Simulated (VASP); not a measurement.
# Mo2Se (Fm-3m) in VASP: single point with r2SCAN

Aim: the single point of Mo2Se with r2SCAN.

Program: VASP 6.6.1. These are calculated values, not measurements. Logs are shortened: lines on timing, memory, paths and dates and some standing lists are left out, and cuts for length are marked.

## (1) The cell of the first run

It takes space group Fm-3m (No. 225, cubic). Conventional cell: a = 6.820 Å, b = 6.820 Å, c = 6.820 Å, α = 90.00°, β = 90.00°, γ = 90.00°. Mo (site symmetry -43m) has 4 Se at 2.95 Å and 6 Mo at 3.41 Å within 3.9 Å. Within 3.9 Å of Se (site symmetry m-3m) lie 8 Mo at 2.95 Å.

## (2) Single point, r2SCAN

File POSCAR:

```
Mo2Se
1.0
    0.0000000000      3.4097960000      3.4097960000
    3.4097960000      0.0000000000      3.4097960000
    3.4097960000      3.4097960000      0.0000000000
Mo Se
2 1
Direct
    0.2500000000      0.2500000000      0.2500000000
    0.7500000000      0.7500000000      0.7500000000
    0.0000000000      0.0000000000      0.0000000000
```

File INCAR.step1:

```
SYSTEM = Mo2Se
PREC = Accurate
ENCUT = 550
ISMEAR = -1
SIGMA = 0.1
LREAL = .False.
LASPH = .True.
NELM = 120
NBANDS = 24
GGA = PE
ALGO = Normal
EDIFF = 1E-5
LWAVE = .True.
LCHARG = .False.
GGA_COMPAT = .False.
```

File INCAR.step2:

```
SYSTEM = Mo2Se
PREC = Accurate
ENCUT = 550
EDIFF = 1E-6
ISMEAR = -1
SIGMA = 0.1
LREAL = .False.
LASPH = .True.
NELM = 120
ALGO = Normal
ISIF = 2
LWAVE = .False.
LCHARG = .True.
METAGGA = R2SCAN
LMIXTAU = .True.
LELF = .True.
LVHAR = .True.
NBANDS = 24
ISTART = 1
GGA_COMPAT = .False.
```

File KPOINTS:

```
regular mesh
0
Gamma
  9 9 9
  0 0 0
```

Potentials or basis: VASP PAW PBE potentials, release 64 (Mo_sv, Se).

Command:

```
$ cat potpaw_PBE.64/Mo_sv/POTCAR potpaw_PBE.64/Se/POTCAR > POTCAR
$ cp INCAR.step1 INCAR
$ mpirun -np 1 vasp_std > vasp.out
$ cp INCAR.step2 INCAR
$ mpirun -np 1 vasp_std > vasp.out
```

OUTCAR:

```text
SYSTEM = Mo2Se
   PREC = Accurate
   ENCUT = 550
   EDIFF = 1E-6
   ISMEAR = -1
   LREAL = .False.
   LASPH = .True.
   NELM = 120
   ISIF = 2
   METAGGA = R2SCAN
   ISTART = 1

 ion  position               nearest neighbor table
   1  0.250  0.250  0.250-   3 2.95   3 2.95   3 2.95   3 2.95   2 3.41   2 3.41   2 3.41   2 3.41
                             2 3.41   2 3.41
   2  0.750  0.750  0.750-   3 2.95   3 2.95   3 2.95   3 2.95   1 3.41   1 3.41   1 3.41   1 3.41
                             1 3.41   1 3.41
   3  0.000  0.000  0.000-   2 2.95   2 2.95   2 2.95   1 2.95   2 2.95   1 2.95   1 2.95   1 2.95

  LATTYP: Found a face centered cubic cell.
 ALAT       =     6.8195920000

  Lattice vectors:

 A1 = (   0.0000000000,   3.4097960000,   3.4097960000)
 A2 = (   3.4097960000,   0.0000000000,   3.4097960000)
 A3 = (   3.4097960000,   3.4097960000,   0.0000000000)

Analysis of symmetry for initial positions (statically):
=====================================================================
 Subroutine PRICEL returns:
 Original cell was already a primitive cell.

 Routine SETGRP: Setting up the symmetry group for a
 face centered cubic supercell.

 Subroutine GETGRP returns: Found 48 space group operations
 (whereof 48 operations were pure point group operations)
 out of a pool of 48 trial point group operations.

The static configuration has the point symmetry O_h .

Analysis of symmetry for dynamics (positions and initial velocities):
=====================================================================
 Subroutine PRICEL returns:
 Original cell was already a primitive cell.

 Routine SETGRP: Setting up the symmetry group for a
 face centered cubic supercell.

 Subroutine GETGRP returns: Found 48 space group operations
 (whereof 48 operations were pure point group operations)
 out of a pool of 48 trial point group operations.

The dynamic configuration has the point symmetry O_h .

 Subroutine INISYM returns: Found 48 space group operations
 (whereof 48 operations are pure point group operations),
 and found     1 'primitive' translations

----------------------------------------------------------------------------------------

                                     Primitive cell

  volume of cell :      79.2894

  direct lattice vectors                    reciprocal lattice vectors
     0.000000000  3.409796000  3.409796000    -0.146636338  0.146636338  0.146636338
     3.409796000  0.000000000  3.409796000     0.146636338 -0.146636338  0.146636338
     3.409796000  3.409796000  0.000000000     0.146636338  0.146636338 -0.146636338

  length of vectors
     4.822179748  4.822179748  4.822179748     0.253981588  0.253981588  0.253981588

  position of ions in fractional coordinates (direct lattice)
     0.250000000  0.250000000  0.250000000
     0.750000000  0.750000000  0.750000000
     0.000000000  0.000000000  0.000000000

  ion indices of the primitive-cell ions
   primitive index   ion index
                 1           1
                 2           2
                 3           3

----------------------------------------------------------------------------------------

 KPOINTS: regular mesh

Automatic generation of k-mesh.
 Grid dimensions read from file:
 generate k-points for:    9    9    9

 Generating k-lattice:

  Cartesian coordinates                     Fractional coordinates (reciprocal lattice)
    -0.016292926  0.016292926  0.016292926     0.111111111  0.000000000  0.000000000
     0.016292926 -0.016292926  0.016292926     0.000000000  0.111111111  0.000000000
     0.016292926  0.016292926 -0.016292926     0.000000000  0.000000000  0.111111111

  Length of vectors
     0.028220176  0.028220176  0.028220176

  Shift w.r.t. Gamma in fractional coordinates (k-lattice)
     0.000000000  0.000000000  0.000000000

 Subroutine IBZKPT returns following result:
 ===========================================

 Found     35 irreducible k-points:

 Following reciprocal coordinates:
            Coordinates               Weight
  0.000000  0.000000  0.000000      1.000000
  0.111111  0.000000  0.000000      8.000000
  0.222222  0.000000  0.000000      8.000000
  0.333333  0.000000  0.000000      8.000000
  0.444444  0.000000  0.000000      8.000000
  0.111111  0.111111  0.000000      6.000000
[... 16 lines left out ...]
 -0.333333  0.333333  0.000000     12.000000
  0.444444  0.444444  0.000000      6.000000
 [... further k-points ...]
   k-points           NKPTS =     35   k-points in BZ     NKDIM =     35   number of bands    NBANDS=     24
   number of dos      NEDOS =    301   number of ions     NIONS =      3
   total plane-waves  NPLWV =  64000
   dimension x,y,z NGX =    40 NGY =   40 NGZ =   40
   dimension x,y,z NGXF=    80 NGYF=   80 NGZF=   80
   ions per type =               2   1
   NGX,Y,Z   is equivalent  to a cutoff of  13.79, 13.79, 13.79 a.u.
   NGXF,Y,Z  is equivalent  to a cutoff of  27.58, 27.58, 27.58 a.u.
 SYSTEM =  Mo2Se
   PREC   = accura    normal or accurate (medium, high low for compatibility)
   ISTART =      1    job   : 0-new  1-cont  2-samecut
   ICHARG =      0    charge: 1-file 2-atom 10-const
   ISPIN  =      1    spin polarized calculation?
   LNONCOLLINEAR =      F non collinear calculations
   LSORBIT =      F    spin-orbit coupling
   LASPH  =      T    aspherical Exc in radial PAW
   ENCUT  =  550.0 eV  40.42 Ry    6.36 a.u.   9.22  9.22  9.22*2*pi/ulx,y,z
   NELM   =    120;   NELMIN=  2; NELMDL=  0     # of ELM steps
   EDIFF  = 0.1E-05   stopping-criterion for ELM
   LREAL  =      F    real-space projection
   EDIFFG = 0.1E-04   stopping-criterion for IOM
   NSW    =      0    number of steps for IOM
   IBRION =     -1    ionic relax: 0-MD 1-quasi-New 2-CG
   NFREE  =      0    steps in history (QN), initial steepest desc. (CG)
   ISIF   =      2    stress and relaxation
   ISYM   =      2    0-nonsym 1-usesym 2-fastsym
   POTIM  = 0.5000    time-step for ionic-motion
   TEBEG  =    0.0;   TEEND  =   0.0 temperature during run
   PSTRESS=    0.0 pullay stress
   NELECT =      34.0000    total number of electrons
   NUPDOWN=      -1.0000    fix difference up-down
   EMIN   =  10.00;   EMAX   =-10.00  energy-range for DOS
   EFERMI =   0.00;   METHOD = LEGACY
   ISMEAR =    -1;   SIGMA  =   0.10  broadening in eV -4-tet -1-fermi 0-gaus
   EFERMI_NEDOS =   21; number of points for ismear=-14 and -15
   IALGO  =     38    algorithm
   IMIX   =      4    mixing-type and parameters
     AMIX     =   0.40;   BMIX     =  1.00
     AMIX_MAG =   1.60;   BMIX_MAG =  1.00
  volume/ion in A,a.u.               =      26.43       178.36
  Fermi-wavevector in a.u.,A,eV,Ry     =   1.234514  2.332893 20.735622  1.524025
  Thomas-Fermi vector in A             =   2.369201
   LORBIT       =      0    0 simple, 1 ext, 2 COOP (PROOUT), +10 PAW based schemes
   METAGGA = R2SCAN    functional components
   LHFCALC =     F    Hartree Fock is set to
   AEXX    =    0.0000 exact exchange contribution
   IVDW    =     0    specifies the selected vdW correction
   LEPSILON=     F    determine dielectric tensor
   LRPA    =     F    only Hartree local field effects (RPA)
 non-spin polarized calculation
  energy-cutoff  :      550.00
  volume of cell :       79.29
 maximum number of plane-waves:      2334
 NGX is ok and might be reduce to    40

 number of electron      34.0000001 magnetization

 Free energy of the ion-electron system (eV)
  ---------------------------------------------------
  ext. energy  EPLUGINS =         0.00000000
  ---------------------------------------------------
  free energy    TOTEN  =       -60.52881611 eV

  energy without entropy =      -60.27082453  energy(sigma->0) =      -60.39982032

 E-fermi :   5.4089     XC(G=0): -10.6510

 val. band max:        5.3810813058   @ k =  -0.2222   0.1111   0.0000
 cond. band min:       5.4096582586   @ k =   0.2222   0.2222   0.0000
 fundamental gap:      0.0285769528
 Fermi energy:         5.4089417996

 k-point     1 :       0.0000    0.0000    0.0000
  band No.  band energies     occupation
      1     -57.7575      2.00000
      2     -57.7353      2.00000
      3     -31.1219      2.00000
      4     -31.1219      2.00000
      5     -31.1219      2.00000
      6     -31.0307      2.00000
[... 16 lines left out ...]
     23       7.1676      0.00000
     24       9.5887      0.00000

 k-point     2 :       0.1111    0.0000    0.0000
  band No.  band energies     occupation
      1     -57.7568      2.00000
      2     -57.7360      2.00000
      3     -31.1195      2.00000
      4     -31.1192      2.00000
      5     -31.1192      2.00000
      6     -31.0340      2.00000
[... 16 lines left out ...]
     23       7.2186      0.00000
     24       9.2645      0.00000

 k-point     3 :       0.2222    0.0000    0.0000
  band No.  band energies     occupation
      1     -57.7548      2.00000
      2     -57.7379      2.00000
      3     -31.1127      2.00000
      4     -31.1115      2.00000
      5     -31.1115      2.00000
      6     -31.0431      2.00000
[... 16 lines left out ...]
     23       7.3263      0.00000
     24       9.0773      0.00000

 k-point     4 :       0.3333    0.0000    0.0000
  band No.  band energies     occupation
      1     -57.7519      2.00000
      2     -57.7408      2.00000
      3     -31.1019      2.00000
      4     -31.0997      2.00000
      5     -31.0997      2.00000
      6     -31.0565      2.00000
[... 16 lines left out ...]
     23       7.4220      0.00000
     24       9.3991      0.00000

 k-point     5 :       0.4444    0.0000    0.0000
  band No.  band energies     occupation
      1     -57.7482      2.00000
      2     -57.7444      2.00000
      3     -31.0881      2.00000
      4     -31.0850      2.00000
      5     -31.0850      2.00000
      6     -31.0720      2.00000
[... 16 lines left out ...]
     23       7.4757      0.00000
     24       9.8301      0.00000

 k-point     6 :       0.1111    0.1111    0.0000
  band No.  band energies     occupation
      1     -57.7566      2.00000
      2     -57.7362      2.00000
      3     -31.1233      2.00000
      4     -31.1233      2.00000
      5     -31.1091      2.00000
      6     -31.0445      2.00000
[... 16 lines left out ...]
     23       7.2683      0.00000
     24       9.7544      0.00000
[... 379 lines left out ...]
 k-point    21 :       0.4444    0.3333    0.0000
  band No.  band energies     occupation
      1     -57.7504      2.00000
      2     -57.7422      2.00000
      3     -31.1335      2.00000
      4     -31.1297      2.00000
      5     -31.1296      2.00000
      6     -31.0258      2.00000
[... 16 lines left out ...]
     23       7.6038      0.00000
     24      10.0277      0.00000

 k-point    22 :      -0.4444    0.3333    0.0000
  band No.  band energies     occupation
      1     -57.7485      2.00000
      2     -57.7441      2.00000
      3     -31.1412      2.00000
      4     -31.1226      2.00000
      5     -31.1217      2.00000
      6     -31.0340      2.00000
[... 16 lines left out ...]
     23       8.2637      0.00000
     24      10.2289      0.00000

 k-point    23 :      -0.3333    0.3333    0.0000
  band No.  band energies     occupation
      1     -57.7463      2.00000
      2     -57.7463      2.00000
      3     -31.1411      2.00000
      4     -31.1100      2.00000
      5     -31.1084      2.00000
      6     -31.0478      2.00000
[... 16 lines left out ...]
     23       8.1387      0.00000
     24      10.4137      0.00000

 k-point    24 :       0.4444    0.4444    0.0000
  band No.  band energies     occupation
      1     -57.7502      2.00000
      2     -57.7424      2.00000
      3     -31.1442      2.00000
      4     -31.1338      2.00000
      5     -31.1338      2.00000
      6     -31.0214      2.00000
[... 16 lines left out ...]
     23       7.9582      0.00000
     24      10.0012      0.00000

 [... further k-points ...]
[... 5 lines left out ...]
  --------------------------------------------------------------------------------------
  -------------------------------------------------------------------------------------
  Total      -13.9850763    -13.9850763    -13.9850763     -0.0000000      0.0000000     -0.0000000
  in kB     -282.5922425   -282.5922425   -282.5922425     -0.0000000      0.0000000     -0.0000000
  external PRESSURE =    -282.5922425 kB  Pullay stress =       0.0000000 kB

 VOLUME and BASIS-vectors are now :
 -----------------------------------------------------------------------------
  energy-cutoff  :      550.00
  volume of cell :       79.29
      direct lattice vectors                 reciprocal lattice vectors
     0.000000000  3.409796000  3.409796000    -0.146636338  0.146636338  0.146636338
     3.409796000  0.000000000  3.409796000     0.146636338 -0.146636338  0.146636338
     3.409796000  3.409796000  0.000000000     0.146636338  0.146636338 -0.146636338

 POSITION                                       TOTAL-FORCE (eV/Angst)
 -----------------------------------------------------------------------------------
      1.70490      1.70490      1.70490        -0.000000      0.000000     -0.000000
      5.11469      5.11469      5.11469         0.000000     -0.000000      0.000000
      0.00000      0.00000      0.00000         0.000000     -0.000000      0.000000
 -----------------------------------------------------------------------------------
    total drift:                                0.000000     -0.000000      0.000000

  FREE ENERGIE OF THE ION-ELECTRON SYSTEM (eV)
  ---------------------------------------------------
  free  energy   TOTEN  =       -60.5288161118 eV

  energy  without entropy=      -60.2708245348  energy(sigma->0) =      -60.39982032
```

Wall time 7.1 min (1 thread of Intel Xeon (Emerald Rapids), shared host); peak memory 0.29 GiB.

Results:

- Free energy: -60.5288 eV
- Pressure: -28.3 GPa
- Band gap on the k mesh: zero (bands 17 and 18 overlap by 1.06 eV)

Levels at points of the mesh, in eV from the Fermi level:
```csv
k point,band 13,band 14,band 15,band 16,band 17,band 18,band 19,band 20,band 21,band 22
"(0.00, 0.00, 0.00)",-2.20,-2.20,-1.65,0.78,0.78,0.78,1.64,1.64,1.76,1.76
```

Caveat: the cell stands under tension; the PAW data sets were made with another functional, which shifts forces and pressure a little.

The gap in the log of VASP goes by the Fermi energy; the results here count the filled bands.